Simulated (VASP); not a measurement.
A run of VASP 6.6.1:

INCAR

```
SYSTEM = Na
ALGO     = Normal         ! electronic algorithm
EDIFF    = 1E-6           ! SCF threshold, eV
ENCUT    = 500            ! plane-wave cutoff, eV
GGA      = PS             ! functional
GGA_COMPAT= .False.      
ISIF     = 2              ! what is computed and relaxed
ISMEAR   = -1             ! smearing method
LASPH    = .True.         ! aspherical terms in the spheres
LCHARG   = .False.        ! write CHGCAR
LREAL    = .False.        ! projectors in reciprocal space
LWAVE    = .False.        ! write WAVECAR
NBANDS   = 10             ! bands
NELM     = 120            ! most SCF steps
PREC     = Accurate       ! precision mode
SIGMA    = 0.05           ! smearing width, eV
```

The input KPOINTS:

```
k-points
0
Gamma
  17 17 17
  0 0 0
```

Contents of POSCAR:

```
Na
1.0
   -1.5607078608      1.5607078608      1.5607078608
    1.5607078608     -1.5607078608      1.5607078608
    1.5607078608      1.5607078608     -1.5607078608
Na
1
Direct
    0.0000000000      0.0000000000      0.0000000000
```

Potentials or basis: VASP PAW PBE potentials, release 64 (Na_pv).

Command:

```sh
$ cat potpaw_PBE.64/Na_pv/POTCAR > POTCAR
$ mpirun -np 1 vasp_std > vasp.out
```

Hardware: 1 thread of Intel Xeon 8481C, on a shared host.

Question: Estimate the wall time of this run.

Answer: Wall time 9.3 s on 1 thread of Intel Xeon 8481C, on a shared host, peak memory 0.13 GiB. Counts: scf iterations 9, k points 165.
